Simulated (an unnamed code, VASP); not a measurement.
One calculation of La2In8Rh, two programs

```
La In Rh
1.0
     4.72610    0.00000    0.00000
     0.00000    4.72610    0.00000
     0.00000    0.00000   12.42988
La In Rh
2 8 1
Direct
  0.00000 0.00000 0.30558
  0.00000 0.00000 0.69442
  0.50000 0.00000 0.50000
  0.00000 0.50000 0.50000
  0.50000 0.00000 0.11770
  0.00000 0.50000 0.11770
  0.50000 0.00000 0.88230
  0.00000 0.50000 0.88230
  0.50000 0.50000 0.30563
  0.50000 0.50000 0.69437
  0.00000 0.00000 0.00000
```

Alike in both runs: functional r2SCAN; k mesh 7 × 7 × 3; occupations fermi-dirac, width 0.1 eV; no spin polarisation.

The unnamed code relaxed the structure, and its values are those at the end. VASP's run is a single point on that final structure, the one shown.

```csv
,VASP,unnamed code
version,VASP 6.6.1,unnamed code
potentials or method,"VASP PAW PBE potentials, release 64 (La, In_d, Rh_pv)",PAW plane waves
plane-wave cutoff (eV),550,500
valence electrons in the cell,141,143
```

```tsv
	VASP	unnamed code	unnamed code less VASP
gap on the k mesh at the Fermi level (eV)	none	none	-
pressure (GPa)	0.1	0.0	-0.05
rms of the force components (eV/Å)	0.006	0.000	-0.0058
```

VASP's potentials were made for PBE, not for r2SCAN. A gap of «none» marks a metal or a gap that the smearing closes. VASP's potentials hold 141 valence electrons a cell and the unnamed code's 143, so a difference there can come from the potentials and not from the codes.

Spin-orbit coupling is off throughout.

Time and hardware:

|  | unnamed code | VASP |
| --- | --- | --- |
| wall time | 76 s | not given |
| run on | 4 threads | 1 core |
| processor | Intel Xeon Platinum 8488C (Sapphire Rapids) | virtual AMD Turin |
| launch command | `dft run input.yaml --threads 4 --pin off --max-ram 10240MiB --backend cpu --events-out ev --progress --plain --runs-dir out` | `mpirun -np 1 vasp_std > vasp.out` |

Each time is that of a single run on a shared host, so it is rough. The unnamed code's time covers its whole relaxation, of 6 steps. The unnamed code was a development build. These times show the scale of the cost.
